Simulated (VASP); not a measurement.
# Zn2CdSe3 (I4/mmm) in VASP: single point with PBE

Aim: the single point of Zn2CdSe3 with PBE.

Program: VASP 6.6.1. These are calculated values, not measurements. Logs are shortened: lines on timing, memory, paths and dates and some standing lists are left out, and cuts for length are marked.

## 1. The cell of the first run

Symmetry: I4/mmm, No. 139, tetragonal system. Conventional cell: a = 5.805 Å, b = 5.805 Å, c = 10.038 Å, α = 90.00°, β = 90.00°, γ = 90.00°. Within 3.3 Å of Zn (site symmetry -4m2) lie 2 Se at 2.51 Å. Within 3.9 Å of Cd (site symmetry 4/mmm) lie 4 Se at 2.90 Å and 8 Zn at 3.84 Å. Within 3.3 Å of Se (site symmetry mmm) lie 2 Zn at 2.51 Å and 2 Cd at 2.90 Å and 2 Se at 2.90 Å. Within 3.9 Å of Se (site symmetry 4/mmm) lie 4 Se at 2.90 Å and 8 Zn at 3.84 Å.

The cell was generated, and may not be a known phase.

## 2. Single point, PBE

Input file INCAR:

```
PREC = Accurate ; ENCUT = 500
EDIFF = 1E-6 ; ISMEAR = 0
SIGMA = 0.15 ; LREAL = False
LASPH = True ; NELM = 120
ALGO = Normal ; ISIF = 2
LWAVE = False ; LCHARG = True
GGA = PE ; LELF = True
LVHAR = True ; NBANDS = 36
GGA_COMPAT = False
```

Input file KPOINTS:

```
regular mesh
0
Gamma
  3 3 3
```

Input file POSCAR:

```
Zn2CdSe3
1.0
   -2.9027184778      2.9027184778      5.0191372977
    2.9027184778     -2.9027184778      5.0191372977
    2.9027184778      2.9027184778     -5.0191372977
Zn Cd Se
2 1 3
Direct
    0.7500000000      0.2500000000      0.5000000000
    0.2500000000      0.7500000000      0.5000000000
    0.5000000000      0.5000000000      0.0000000000
    0.5000000000      0.0000000000      0.5000000000
    0.0000000000      0.5000000000      0.5000000000
    0.0000000000      0.0000000000      0.0000000000
```

Potentials or basis: VASP PAW PBE potentials, release 64 (Zn, Cd, Se).

Started as:

```console
$ cat potpaw_PBE.64/Zn/POTCAR potpaw_PBE.64/Cd/POTCAR potpaw_PBE.64/Se/POTCAR > POTCAR
$ mpirun -np 1 vasp_std > vasp.out
```

OUTCAR:

```text
PREC = Accurate
   ENCUT = 500
   EDIFF = 1E-6
   ISMEAR = 0
   LREAL = False
   LASPH = True
   NELM = 120
   ISIF = 2
   GGA = PE

 ion  position               nearest neighbor table
   1  0.750  0.250  0.500-   4 2.51   5 2.51
   2  0.250  0.750  0.500-   4 2.51   5 2.51
   3  0.500  0.500  0.000-   4 2.90   5 2.90   4 2.90   5 2.90
   4  0.500  0.000  0.500-   1 2.51   2 2.51   3 2.90   3 2.90
   5  0.000  0.500  0.500-   1 2.51   2 2.51   3 2.90   3 2.90
   6  0.000  0.000  0.000-

  LATTYP: Found a body centered tetragonal cell.
 ALAT       =     5.8054369556
 C/A-ratio  =     1.7291161151

  Lattice vectors:

 A1 = (  -2.9027184778,   2.9027184778,   5.0191372977)
 A2 = (   2.9027184778,  -2.9027184778,   5.0191372977)
 A3 = (   2.9027184778,   2.9027184778,  -5.0191372977)

Analysis of symmetry for initial positions (statically):
=====================================================================
 Subroutine PRICEL returns:
 Original cell was already a primitive cell.

 Routine SETGRP: Setting up the symmetry group for a
 body centered tetragonal supercell.

 Subroutine GETGRP returns: Found 16 space group operations
 (whereof 16 operations were pure point group operations)
 out of a pool of 16 trial point group operations.

The static configuration has the point symmetry D_4h.

Analysis of symmetry for dynamics (positions and initial velocities):
=====================================================================
 Subroutine PRICEL returns:
 Original cell was already a primitive cell.

 Routine SETGRP: Setting up the symmetry group for a
 body centered tetragonal supercell.

 Subroutine GETGRP returns: Found 16 space group operations
 (whereof 16 operations were pure point group operations)
 out of a pool of 16 trial point group operations.

The dynamic configuration has the point symmetry D_4h.

 Subroutine INISYM returns: Found 16 space group operations
 (whereof 16 operations are pure point group operations),
 and found     1 'primitive' translations

----------------------------------------------------------------------------------------

                                     Primitive cell

  volume of cell :     169.1605

  direct lattice vectors                    reciprocal lattice vectors
    -2.902718478  2.902718478  5.019137298     0.000000000  0.172252323  0.099618713
[... 76 lines left out ...]
   LREAL  =      F    real-space projection
   EDIFFG = 0.1E-04   stopping-criterion for IOM
   NSW    =      0    number of steps for IOM
   IBRION =     -1    ionic relax: 0-MD 1-quasi-New 2-CG
   NFREE  =      0    steps in history (QN), initial steepest desc. (CG)
   ISIF   =      2    stress and relaxation
   ISYM   =      2    0-nonsym 1-usesym 2-fastsym
   POTIM  = 0.5000    time-step for ionic-motion
   TEBEG  =    0.0;   TEEND  =   0.0 temperature during run
   PSTRESS=    0.0 pullay stress
   NELECT =      54.0000    total number of electrons
   NUPDOWN=      -1.0000    fix difference up-down
   EMIN   =  10.00;   EMAX   =-10.00  energy-range for DOS
   EFERMI =   0.00;   METHOD = LEGACY
   ISMEAR =     0;   SIGMA  =   0.15  broadening in eV -4-tet -1-fermi 0-gaus
   EFERMI_NEDOS =   21; number of points for ismear=-14 and -15
   IALGO  =     38    algorithm
   IMIX   =      4    mixing-type and parameters
     AMIX     =   0.40;   BMIX     =  1.00
     AMIX_MAG =   1.60;   BMIX_MAG =  1.00
  volume/ion in A,a.u.               =      28.19       190.26
  Fermi-wavevector in a.u.,A,eV,Ry     =   1.118853  2.114326 17.032216  1.251833
  Thomas-Fermi vector in A             =   2.255488
   LORBIT       =      0    0 simple, 1 ext, 2 COOP (PROOUT), +10 PAW based schemes
   GGA     = PE    functional components
   LHFCALC =     F    Hartree Fock is set to
   AEXX    =    0.0000 exact exchange contribution
   IVDW    =     0    specifies the selected vdW correction
   LEPSILON=     F    determine dielectric tensor
   LRPA    =     F    only Hartree local field effects (RPA)
 non-spin polarized calculation
 Gauss-broadening in eV      SIGMA  =   0.15
  energy-cutoff  :      500.00
  volume of cell :      169.16
 maximum number of plane-waves:      4322
   NGX = 23   NGY = 23   NGZ = 23

 number of electron      54.0000040 magnetization

 Free energy of the ion-electron system (eV)
  ---------------------------------------------------
  ext. energy  EPLUGINS =         0.00000000
  ---------------------------------------------------
  free energy    TOTEN  =       -11.83907331 eV

  energy without entropy =      -11.74565277  energy(sigma->0) =      -11.79236304

 E-fermi :   1.8434     XC(G=0):  -8.7329

 val. band max:        1.8415572637   @ k =  -0.3333   0.3333   0.0000
 cond. band min:       1.8904764813   @ k =  -0.3333  -0.3333   0.3333
 fundamental gap:      0.0489192175
 Fermi energy:         1.8434453911

 k-point     1 :       0.0000    0.0000    0.0000
  band No.  band energies     occupation
      1     -12.6436      2.00000
      2     -11.6319      2.00000
      3      -9.6248      2.00000
      4      -7.3794      2.00000
      5      -7.3794      2.00000
      6      -7.3484      2.00000
[... 223 lines left out ...]
     35       6.1746      0.00000
     36       6.4641      0.00000

------------------------ aborting loop because EDIFF is reached ----------------------------------------

  FORCE on cell =-STRESS in cart. coord.  units (eV):
  Direction    XX          YY          ZZ          XY          YZ          ZX
  --------------------------------------------------------------------------------------
  -------------------------------------------------------------------------------------
  Total        0.0507423      0.0507423      0.9197762      0.0000000      0.0000000     -0.0000000
  in kB        0.4805977      0.4805977      8.7115178      0.0000000      0.0000000     -0.0000000
  external PRESSURE =       3.2242377 kB  Pullay stress =       0.0000000 kB

 VOLUME and BASIS-vectors are now :
 -----------------------------------------------------------------------------
  energy-cutoff  :      500.00
  volume of cell :      169.16
      direct lattice vectors                 reciprocal lattice vectors
    -2.902718478  2.902718478  5.019137298     0.000000000  0.172252323  0.099618713
     2.902718478 -2.902718478  5.019137298     0.172252323  0.000000000  0.099618713
     2.902718478  2.902718478 -5.019137298     0.172252323  0.172252323  0.000000000

 POSITION                                       TOTAL-FORCE (eV/Angst)
 -----------------------------------------------------------------------------------
      0.00000      2.90272      2.50957        -0.000000      0.000000      0.000000
      2.90272      0.00000      2.50957         0.000000     -0.000000      0.000000
      0.00000      0.00000      5.01914         0.000000     -0.000000     -0.000000
      0.00000      2.90272      0.00000         0.000000     -0.000000     -0.000000
      2.90272      0.00000      0.00000         0.000000     -0.000000     -0.000000
      0.00000      0.00000      0.00000         0.000000     -0.000000     -0.000000
 -----------------------------------------------------------------------------------
    total drift:                                0.000000     -0.000000      0.000000

  FREE ENERGIE OF THE ION-ELECTRON SYSTEM (eV)
  ---------------------------------------------------
  free  energy   TOTEN  =       -11.8390733139 eV

  energy  without entropy=      -11.7456527730  energy(sigma->0) =      -11.79236304
```

stdout:

```text
POSCAR found type information on POSCAR ZnCdSe
 POSCAR found :  3 types and       6 ions
 scaLAPACK will be used
 LDA part: xc-table for (Slater+PW92), standard interpolation
 POSCAR, INCAR and KPOINTS ok, starting setup
 FFT: planning ... GRIDC
 FFT: planning ... GRID_SOFT
 FFT: planning ... GRID
 WAVECAR not read
 entering main loop
```

It took 53 s on 1 thread of Intel Xeon (Emerald Rapids), shared host; peak memory 0.32 GiB.

Results:

- Free energy: -11.8391 eV
- Pressure: 0.3 GPa
- Band gap on the k mesh: zero (bands 27 and 28 overlap by 0.06 eV)

Stress tensor (GPa, compression positive):
```
0.05 0.00 0.00
0.00 0.05 0.00
0.00 0.00 0.87
```

Caveat: the k points lie up to 0.42 Å⁻¹ apart; semilocal functionals underestimate gaps, and a narrow one can read as zero.

The gap in the log of VASP goes by the Fermi energy; the results here count the filled bands.